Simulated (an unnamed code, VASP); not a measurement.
BSb2As3: VASP beside the unnamed code

File INCAR:

```
ALGO = Normal
EDIFF = 1E-7
EDIFFG = -0.04
ENCUT = 560
GGA = PE
GGA_COMPAT = False
IBRION = 2
ISIF = 3
ISMEAR = 0
LASPH = True
LCHARG = False
LREAL = False
LWAVE = False
NELM = 120
NELMIN = 4
NSW = 90
PREC = Accurate
SIGMA = 0.1
```

Contents of KPOINTS:

```
k-points
0
Gamma
  6 6 4
```

The input POSCAR:

```
BSb2As3
1.0
    4.8046239300      0.0000000000      0.0000000000
   -2.4023119600      4.1609263800      0.0000000000
    0.0000000000      0.0000000000      7.4266718700
B Sb As
1 2 3
Direct
    0.0000000000      0.0000000000      0.5000000000
    0.0000000000      0.0000000000      0.2179178300
    0.0000000000      0.0000000000      0.7820821700
    0.5000000000      0.0000000000      0.5000000000
    0.0000000000      0.5000000000      0.5000000000
    0.5000000000      0.5000000000      0.5000000000
```

Input for the unnamed code:

```yaml
crystal:
  lattice:
    - [4.80462393, 0.0, 0.0]
    - [-2.40231196, 4.16092638, 0.0]
    - [0.0, 0.0, 7.42667187]
  atoms:
    - { symbol: B, position: [0.0, 0.0, 0.5] }
    - { symbol: Sb, position: [0.0, 0.0, 0.21791783] }
    - { symbol: Sb, position: [0.0, 0.0, 0.78208217] }
    - { symbol: As, position: [0.5, 0.0, 0.5] }
    - { symbol: As, position: [0.0, 0.5, 0.5] }
    - { symbol: As, position: [0.5, 0.5, 0.5] }
basis:
  ecutwfc: 420
kpoints:
  mp_grid: { grid: [6, 6, 4] }
hamiltonian:
  xc: pbe
scf:
  occupations: { method: gaussian, width: 0.1 }
  lower_state_search: "off"
output:
  forces: true
  stress: true
  eigenvalues: true
relax:
  adjacent_minimum: "off"
  f_tol: 0.04
  max_steps: 70
  cell: { stress_tol: 0.4 }
```

Alike in both runs: task relaxation of cell and atoms; functional PBE; k mesh 6 × 6 × 4; occupations gaussian, width 0.1 eV; no spin polarisation.

|  | VASP | unnamed code |
| --- | --- | --- |
| version | VASP 6.6.1 | unnamed code |
| potentials or method | VASP PAW PBE potentials, release 64 (B, Sb_d_GW, As_d) | scalar-relativistic, plane waves, PAW |
| plane-wave cutoff (eV) | 560 | 420 |
| valence electrons in the cell | 78 | 78 |

The unnamed code gave:

```
gap on the k mesh at the Fermi level, each at its own relaxed structure (eV)  : none
relaxed volume (Å³/atom)                                                      : 36.54
relaxed length of the cell vector where the two differ most in proportion (Å) : 8.346
```

What did VASP give for the same quantities?

gap on the k mesh at the Fermi level, each at its own relaxed structure (eV): none; relaxed volume (Å³/atom): 36.00; relaxed length of the cell vector where the two differ most in proportion (Å): 8.218.

A gap of «none» marks a metal or a gap that the smearing closes.

Neither program's run includes spin-orbit coupling. Noted on VASP's run: the volume moved by over 15 %.

How long it took:

|  | VASP | unnamed code |
| --- | --- | --- |
| wall time | not given | 155 s |
| run on | 1 core | 1 thread |
| processor | Intel Xeon Platinum 8488C (Sapphire Rapids) | Intel Xeon at 2.7 GHz |
| launch command | `mpirun -np 1 vasp_std > vasp.out` | `dft run input.yaml --threads 1 --pin off --max-ram 2560MiB --backend cpu --events-out ev --progress --plain --runs-dir out` |

Each run was timed once on a host shared with other jobs, which can slow it. The unnamed code's time covers its whole relaxation, of 11 steps. The unnamed code was a development build. These times show the scale of the cost.
